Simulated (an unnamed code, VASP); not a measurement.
# Ge: VASP beside the unnamed code

```
CELL_PARAMETERS angstrom
4.01228 0.00000 0.00000
-2.00614 3.47474 0.00000
0.00000 0.00000 23.37100
ATOMIC_POSITIONS crystal
Ge 0.00000 0.00000 0.34089
Ge 0.33333 0.66667 0.37356
Ge 0.33333 0.66667 0.48292
Ge 0.66667 0.33333 0.51708
Ge 0.66667 0.33333 0.62644
Ge 0.00000 0.00000 0.65911
```

Alike in both runs: task single point; functional r2SCAN; k mesh 9 × 9 × 1; occupations fermi-dirac, width 0.02 eV; no spin polarisation.

|  | VASP | unnamed code |
| --- | --- | --- |
| version | VASP 6.6.1 | unnamed code |
| potentials or method | VASP PAW PBE potentials, release 64 (Ge_d) | PAW with the unnamed code's default frozen-core files, scalar-relativistic |
| plane-wave cutoff (eV) | 450 | 500 |
| valence electrons in the cell | 84 | 84 |

The unnamed code gave:

* rms of the force components (eV/Å): 0.001

Task: Estimate VASP's values.

Result: rms of the force components (eV/Å): 0.009.

VASP's potentials were made for PBE, not for r2SCAN. Atom by atom the forces differ by 0.010 eV/Å (rms over components). The unnamed code's warnings: structure snapped to symmetry, xc potential rough in thin density.

Cost of the runs:

- unnamed code: 137 s of wall time on 2 threads of an Arm Neoverse V2, started by `dft run input.yaml --threads 2 --pin off --max-ram 4096MiB --backend cpu --events-out ev --progress --plain --runs-dir out`.

Each run was timed once on a shared host, so it is rough. A run may also have computed things that aren't shown. The unnamed code was a development build.
